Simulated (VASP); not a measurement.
# TePdO in VASP: a series of runs

TePdO is run at these levels: PBE; tasks: single point.

All numbers are computed with VASP 6.6.1; they aren't measurements. Logs are shortened: lines on timing, memory, paths and dates and some standing lists are left out, and cuts for length are marked.

### Step 1. The cell of the first run

The cell holds a slab with vacuum, 3 atoms: a = 3.256 Å, b = 3.256 Å, c = 30.035 Å, α = 90.00°, β = 90.00°, γ = 120.00°.

### Step 2. Single point, PBE, collinear spin, ferromagnetic start

File INCAR:

```
  ALGO = Normal
  DIPOL = 0.5 0.5 0.300
  EDIFF = 1E-6
  ENCUT = 520
  GGA = PE
  GGA_COMPAT = F
  IDIPOL = 3
  ISIF = 2
  ISMEAR = -1
  ISPIN = 2
  LASPH = T
  LCHARG = F
  LDIPOL = T
  LMAXMIX = 4
  LORBIT = 11
  LREAL = F
  LWAVE = F
  MAGMOM = 0.56 0.52 0.12
  NBANDS = 22
  NELM = 200
  NELMDL = -8
  PREC = Accurate
  SIGMA = 0.02
```

File KPOINTS:

```
k-points
0
Gamma
  6 6 1
```

File POSCAR:

```
TePdO
1.0
    3.2558741785      0.0000000000      0.0000000000
   -1.6279370892      2.8196697502      0.0000000000
    0.0000000000      0.0000000000     30.0351639208
Pd O Te
1 1 1
Direct
    0.3333333333      0.6666666667      0.3137123627
    0.6666666667      0.3333333333      0.3439610586
    0.6666666667      0.3333333333      0.2412728962
```

Potentials or basis: VASP PAW PBE potentials, release 64 (Pd, O, Te).

On the command line:

```sh
cat potpaw_PBE.64/Pd/POTCAR potpaw_PBE.64/O/POTCAR potpaw_PBE.64/Te/POTCAR > POTCAR
mpirun -np 1 vasp_std > vasp.out
```

OUTCAR:

```text
EDIFF = 1E-6
   ENCUT = 520
   GGA = PE
   ISIF = 2
   ISMEAR = -1
   ISPIN = 2
   LASPH = T
   LORBIT = 11
   LREAL = F
   NELM = 200
   NELMDL = -8
   PREC = Accurate

 ion  position               nearest neighbor table
   1  0.333  0.667  0.314-   2 2.09   2 2.09   2 2.09   3 2.88   3 2.88   3 2.88
   2  0.667  0.333  0.344-   1 2.09   1 2.09   1 2.09
   3  0.667  0.333  0.241-   1 2.88   1 2.88   1 2.88

  LATTYP: Found a hexagonal cell.
 ALAT       =     3.2558741785
 C/A-ratio  =     9.2249154218

  Lattice vectors:

 A1 = (   3.2558741785,   0.0000000000,   0.0000000000)
 A2 = (  -1.6279370892,   2.8196697502,   0.0000000000)
 A3 = (   0.0000000000,   0.0000000000,  30.0351639208)

Analysis of symmetry for initial positions (statically):
=====================================================================
 Subroutine PRICEL returns:
 Original cell was already a primitive cell.

 Routine SETGRP: Setting up the symmetry group for a
 hexagonal supercell.

 Subroutine GETGRP returns: Found  6 space group operations
 (whereof  6 operations were pure point group operations)
 out of a pool of 24 trial point group operations.

The static configuration has the point symmetry C_3v.

Analysis of symmetry for dynamics (positions and initial velocities):
=====================================================================
 Subroutine PRICEL returns:
 Original cell was already a primitive cell.

 Routine SETGRP: Setting up the symmetry group for a
 hexagonal supercell.

 Subroutine GETGRP returns: Found  6 space group operations
 (whereof  6 operations were pure point group operations)
 out of a pool of 24 trial point group operations.

The dynamic configuration has the point symmetry C_3v.

Analysis of structural, dynamic, and magnetic symmetry:
=====================================================================
 Subroutine PRICEL returns:
 Original cell was already a primitive cell.

 Routine SETGRP: Setting up the symmetry group for a
 hexagonal supercell.

 Subroutine GETGRP returns: Found  6 space group operations
 (whereof  6 operations were pure point group operations)
 out of a pool of 24 trial point group operations.

The overall configuration has the point symmetry C_3v.

 Subroutine INISYM returns: Found  6 space group operations
 (whereof  6 operations are pure point group operations),
 and found     1 'primitive' translations

----------------------------------------------------------------------------------------

                                     Primitive cell

  volume of cell :     275.7375

  direct lattice vectors                    reciprocal lattice vectors
     3.255874179  0.000000000  0.000000000     0.307137176  0.177325731  0.000000000
    -1.627937089  2.819669750  0.000000000     0.000000000  0.354651462  0.000000000
     0.000000000  0.000000000 30.035163921     0.000000000  0.000000000  0.033294308

  length of vectors
     3.255874179  3.255874179 30.035163921     0.354651462  0.354651462  0.033294308

  position of ions in fractional coordinates (direct lattice)
     0.333333333  0.666666667  0.313712363
     0.666666667  0.333333333  0.343961059
     0.666666667  0.333333333  0.241272896

  ion indices of the primitive-cell ions
   primitive index   ion index
                 1           1
                 2           2
                 3           3

----------------------------------------------------------------------------------------

 KPOINTS: k-points

Automatic generation of k-mesh.
 Grid dimensions read from file:
 generate k-points for:    6    6    1

 Generating k-lattice:

  Cartesian coordinates                     Fractional coordinates (reciprocal lattice)
     0.051189529  0.029554289  0.000000000     0.166666667  0.000000000  0.000000000
     0.000000000  0.059108577  0.000000000     0.000000000  0.166666667  0.000000000
     0.000000000  0.000000000  0.033294308     0.000000000  0.000000000  1.000000000

  Length of vectors
     0.059108577  0.059108577  0.033294308

  Shift w.r.t. Gamma in fractional coordinates (k-lattice)
     0.000000000  0.000000000  0.000000000

 Subroutine IBZKPT returns following result:
 ===========================================

 Found      7 irreducible k-points:

 Following reciprocal coordinates:
            Coordinates               Weight
  0.000000  0.000000  0.000000      1.000000
  0.166667  0.000000  0.000000      6.000000
  0.333333  0.000000  0.000000      6.000000
  0.500000  0.000000  0.000000      3.000000
  0.166667  0.166667  0.000000      6.000000
  0.333333  0.166667  0.000000     12.000000
  0.333333  0.333333  0.000000      2.000000
   k-points           NKPTS =      7   k-points in BZ     NKDIM =      7   number of bands    NBANDS=     22
   number of dos      NEDOS =    301   number of ions     NIONS =      3
   total plane-waves  NPLWV = 129024
   dimension x,y,z NGX =    24 NGY =   24 NGZ =  224
   dimension x,y,z NGXF=    48 NGYF=   48 NGZF=  448
   ions per type =               1   1   1
   NGX,Y,Z   is equivalent  to a cutoff of  12.25, 12.25, 12.40 a.u.
   NGXF,Y,Z  is equivalent  to a cutoff of  24.51, 24.51, 24.80 a.u.
 SYSTEM =  unknown system
   PREC   = accura    normal or accurate (medium, high low for compatibility)
   ISTART =      0    job   : 0-new  1-cont  2-samecut
   ICHARG =      2    charge: 1-file 2-atom 10-const
   ISPIN  =      2    spin polarized calculation?
   LNONCOLLINEAR =      F non collinear calculations
   LSORBIT =      F    spin-orbit coupling
   LASPH  =      T    aspherical Exc in radial PAW
   ENCUT  =  520.0 eV  38.22 Ry    6.18 a.u.   6.05  6.05 55.85*2*pi/ulx,y,z
   NELM   =    200;   NELMIN=  2; NELMDL= -8     # of ELM steps
   EDIFF  = 0.1E-05   stopping-criterion for ELM
   LREAL  =      F    real-space projection
   EDIFFG = 0.1E-04   stopping-criterion for IOM
   NSW    =      0    number of steps for IOM
   IBRION =     -1    ionic relax: 0-MD 1-quasi-New 2-CG
   NFREE  =      0    steps in history (QN), initial steepest desc. (CG)
   ISIF   =      2    stress and relaxation
   ISYM   =      2    0-nonsym 1-usesym 2-fastsym
   POTIM  = 0.5000    time-step for ionic-motion
   TEBEG  =    0.0;   TEEND  =   0.0 temperature during run
   PSTRESS=    0.0 pullay stress
   NELECT =      22.0000    total number of electrons
   NUPDOWN=      -1.0000    fix difference up-down
   EMIN   =  10.00;   EMAX   =-10.00  energy-range for DOS
   EFERMI =   0.00;   METHOD = LEGACY
   ISMEAR =    -1;   SIGMA  =   0.02  broadening in eV -4-tet -1-fermi 0-gaus
   EFERMI_NEDOS =   21; number of points for ismear=-14 and -15
   IALGO  =     38    algorithm
   IMIX   =      4    mixing-type and parameters
     AMIX     =   0.40;   BMIX     =  1.00
     AMIX_MAG =   1.60;   BMIX_MAG =  1.00
  volume/ion in A,a.u.               =      91.91       620.26
  Fermi-wavevector in a.u.,A,eV,Ry     =   0.704775  1.331831  6.758118  0.496708
  Thomas-Fermi vector in A             =   1.790108
   LORBIT       =     11    0 simple, 1 ext, 2 COOP (PROOUT), +10 PAW based schemes
   GGA     = PE    functional components
   LHFCALC =     F    Hartree Fock is set to
   AEXX    =    0.0000 exact exchange contribution
   IVDW    =     0    specifies the selected vdW correction
   LEPSILON=     F    determine dielectric tensor
   LRPA    =     F    only Hartree local field effects (RPA)
 spin polarized calculation
  energy-cutoff  :      520.00
  volume of cell :      275.74
 maximum number of plane-waves:      7506
   NGX = 13   NGY = 13   NGZ =111

 dipolmoment           0.000000      0.000000     -0.001446 electrons x Angstroem

 number of electron      22.0000006 magnetization       1.2955462

 dipolmoment           0.000000      0.000000      0.131383 electrons x Angstroem

 Free energy of the ion-electron system (eV)
  ---------------------------------------------------
  ext. energy  EPLUGINS =         0.00000000
  ---------------------------------------------------
  free energy    TOTEN  =       -12.56868102 eV

  energy without entropy =      -12.56290816  energy(sigma->0) =      -12.56579459

 E-fermi :  -3.0492     XC(G=0):  -2.4741

 val. band max:       -3.0585067664   @ k =   0.0000   0.0000   0.0000
 cond. band min:      -3.0213068027   @ k =   0.1667   0.1667   0.0000
 fundamental gap:      0.0371999638
 Fermi energy:        -3.0491637124

 spin component 1

 k-point     1 :       0.0000    0.0000    0.0000
  band No.  band energies     occupation
      1     -21.6266      1.00000
      2     -16.8644      1.00000
      3      -8.9154      1.00000
      4      -8.7317      1.00000
      5      -8.7317      1.00000
      6      -7.4762      1.00000
[... 14 lines left out ...]
     21       4.9053      0.00000
     22       5.1892      0.00000

 k-point     2 :       0.1667    0.0000    0.0000
  band No.  band energies     occupation
      1     -21.5566      1.00000
      2     -16.4072      1.00000
      3      -8.9360      1.00000
      4      -8.5634      1.00000
      5      -8.5488      1.00000
      6      -7.1882      1.00000
[... 14 lines left out ...]
     21       4.6739      0.00000
     22       5.4354      0.00000

 k-point     3 :       0.3333    0.0000    0.0000
  band No.  band energies     occupation
      1     -21.4231      1.00000
      2     -15.1429      1.00000
      3      -8.9577      1.00000
      4      -8.2908      1.00000
      5      -8.2400      1.00000
      6      -7.2738      1.00000
[... 14 lines left out ...]
     21       5.9911      0.00000
     22       6.2114      0.00000
[... 51 lines left out ...]
 k-point     6 :       0.3333    0.1667    0.0000
  band No.  band energies     occupation
      1     -21.3602      1.00000
      2     -14.1724      1.00000
      3      -8.9452      1.00000
      4      -8.6934      1.00000
      5      -8.1149      1.00000
      6      -7.4974      1.00000
[... 14 lines left out ...]
     21       6.3802      0.00000
     22       6.7890      0.00000

 k-point     7 :       0.3333    0.3333    0.0000
  band No.  band energies     occupation
      1     -21.3300      1.00000
      2     -13.5466      1.00000
      3      -8.9277      1.00000
      4      -8.3407      1.00000
      5      -7.8369      1.00000
      6      -7.7979      1.00000
[... 14 lines left out ...]
     21       7.5464      0.00000
     22       7.7824      0.00000
 Fermi energy:        -3.0491637124

 spin component 2

 k-point     1 :       0.0000    0.0000    0.0000
  band No.  band energies     occupation
      1     -20.8091      1.00000
      2     -16.7512      1.00000
      3      -8.5232      1.00000
      4      -8.1891      1.00000
      5      -8.1891      1.00000
      6      -7.1327      1.00000
[... 14 lines left out ...]
     21       4.9233      0.00000
     22       5.1903      0.00000

 k-point     2 :       0.1667    0.0000    0.0000
  band No.  band energies     occupation
      1     -20.7300      1.00000
      2     -16.2937      1.00000
      3      -8.4981      1.00000
      4      -8.0602      1.00000
      5      -8.0120      1.00000
      6      -6.8485      1.00000
[... 14 lines left out ...]
     21       4.6497      0.00000
     22       5.4383      0.00000

 k-point     3 :       0.3333    0.0000    0.0000
  band No.  band energies     occupation
      1     -20.5796      1.00000
      2     -15.0238      1.00000
      3      -8.5419      1.00000
      4      -7.9368      1.00000
      5      -7.7393      1.00000
      6      -6.8914      1.00000
[... 14 lines left out ...]
     21       6.0453      0.00000
     22       6.1291      0.00000
[... 51 lines left out ...]
 k-point     6 :       0.3333    0.1667    0.0000
  band No.  band energies     occupation
      1     -20.5091      1.00000
      2     -14.0433      1.00000
      3      -8.7750      1.00000
      4      -8.2594      1.00000
      5      -7.6703      1.00000
      6      -6.9944      1.00000
[... 14 lines left out ...]
     21       6.5415      0.00000
     22       6.8717      0.00000

 k-point     7 :       0.3333    0.3333    0.0000
  band No.  band energies     occupation
      1     -20.4753      1.00000
      2     -13.4079      1.00000
      3      -8.5608      1.00000
      4      -8.2078      1.00000
      5      -7.5991      1.00000
      6      -7.3547      1.00000
[... 14 lines left out ...]
     21       7.6127      0.00000
     22       7.8868      0.00000

------------------------ aborting loop because EDIFF is reached ----------------------------------------

 vacuum level on the upper side and lower side of the slab       (xc-potential included)         1.272        -1.271

  FORCE on cell =-STRESS in cart. coord.  units (eV):
  Direction    XX          YY          ZZ          XY          YZ          ZX
  --------------------------------------------------------------------------------------
  -------------------------------------------------------------------------------------
  Total        0.8599894      0.8599894      0.8899981      0.0000000     -0.0000000      0.0000000
  in kB        4.9969822      4.9969822      5.1713483      0.0000000     -0.0000000      0.0000000
  external PRESSURE =       5.0551042 kB  Pullay stress =       0.0000000 kB

 VOLUME and BASIS-vectors are now :
 -----------------------------------------------------------------------------
  energy-cutoff  :      520.00
  volume of cell :      275.74
      direct lattice vectors                 reciprocal lattice vectors
     3.255874179  0.000000000  0.000000000     0.307137176  0.177325731  0.000000000
    -1.627937089  2.819669750  0.000000000     0.000000000  0.354651462  0.000000000
     0.000000000  0.000000000 30.035163921     0.000000000  0.000000000  0.033294308

 POSITION                                       TOTAL-FORCE (eV/Angst)
 -----------------------------------------------------------------------------------
     -0.00000      1.87978      9.42240         0.000000      0.000000     -0.373126
      1.62794      0.93989     10.33093        -0.000000      0.000000      0.560381
      1.62794      0.93989      7.24667        -0.000000      0.000000     -0.187255
 -----------------------------------------------------------------------------------
    total drift:                               -0.000000     -0.000000     -0.000076

  FREE ENERGIE OF THE ION-ELECTRON SYSTEM (eV)
  ---------------------------------------------------
  free  energy   TOTEN  =       -12.5686810217 eV

  energy  without entropy=      -12.5629081601  energy(sigma->0) =      -12.56579459

 vacuum level on the upper side and lower side of the slab         3.760         1.158

 total charge

# of ion       s       p       d       tot
------------------------------------------
    1        0.408   0.502   8.368   9.279
    2        1.594   3.239   0.000   4.833
    3        1.432   1.781   0.063   3.277
--------------------------------------------------
tot          3.435   5.523   8.432  17.390

 magnetization (x)

# of ion       s       p       d       tot
------------------------------------------
    1       -0.006   0.023   0.543   0.560
    2        0.012   0.438   0.000   0.450
    3        0.005   0.098   0.002   0.104
--------------------------------------------------
tot          0.011   0.559   0.546   1.115
```

Run time: 4.8 min. Hardware: 1 thread of Intel Xeon (Emerald Rapids), shared host; peak memory 0.51 GiB.

What came out:

* Free energy: -12.5687 eV
* Largest force: 0.560 eV/Å
* Net moment: 1.30 μB per cell
* Site moments: Pd +0.56; O +0.45; Te +0.10 μB
* Valence electrons inside the program's atomic spheres: Pd 9.28; O 4.83; Te 3.28

Forces in eV/Å, atoms in the order of the input:
```
Pd   0.000  0.000 -0.373
O    0.000  0.000  0.560
Te   0.000  0.000 -0.187
```

Caveat: the k points lie up to 0.37 Å⁻¹ apart; spin-orbit coupling is left out, which moves the levels of the heavy elements.

### Step 3. Single point, PBE

File INCAR:

```
PREC     = Accurate       # precision mode
ENCUT    = 520            # plane-wave cutoff, eV
EDIFF    = 1E-6           # SCF threshold, eV
ISMEAR   = 0              # smearing method
SIGMA    = 0.01           # smearing width, eV
LREAL    = False          # projectors in reciprocal space
LASPH    = True           # aspherical terms in the spheres
NELM     = 120            # most SCF steps
ALGO     = Normal         # electronic algorithm
ISIF     = 2              # what is computed and relaxed
LWAVE    = False          # write WAVECAR
LCHARG   = False          # write CHGCAR
LDIPOL   = True         
IDIPOL   = 3            
DIPOL    = 0.5 0.5 0.300
GGA      = PE             # functional
NBANDS   = 18             # bands
GGA_COMPAT= False        
NELMDL   = -8
```

File KPOINTS:

```
regular mesh
0
Gamma
  6 6 1
```

POSCAR is that of step 2.

Potentials or basis: VASP PAW PBE potentials, release 64 (Pd, O, Te).

On the command line:

```sh
cat potpaw_PBE.64/Pd/POTCAR potpaw_PBE.64/O/POTCAR potpaw_PBE.64/Te/POTCAR > POTCAR
mpirun -np 1 vasp_std > vasp.out
```

Wall time 49 s (1 thread of Intel Xeon (Emerald Rapids), shared host); peak memory 0.37 GiB.

Results (log left out):

```
Free energy            : -12.5016 eV
Largest force          : 0.347 eV/Å
Band gap on the k mesh : zero (bands 11 and 12 overlap by 1.00 eV)
```

Forces on the atoms (eV/Å):
```
Pd   0.000  0.000 -0.333
O    0.000  0.000  0.347
Te   0.000  0.000 -0.014
```

Levels at points of the mesh, in eV from the Fermi level:
| k point | band 8 | band 9 | band 10 | band 11 | band 12 | band 13 | band 14 | band 15 |
| --- | --- | --- | --- | --- | --- | --- | --- | --- |
| (0.00, 0.00, 0.00) | -2.92 | -0.40 | 0.60 | 0.60 | 2.67 | 3.18 | 3.18 | 4.10 |
| (0.50, 0.00, 0.00) | -2.49 | -2.16 | -1.14 | -0.70 | 0.01 | 1.23 | 3.61 | 5.68 |

Caveat: the k points lie up to 0.37 Å⁻¹ apart, too coarse for converged energies and pressures of a metal; spin-orbit coupling is left out, which moves the levels of the heavy elements.

The gap in the log of VASP goes by the Fermi energy; the results here count the filled bands.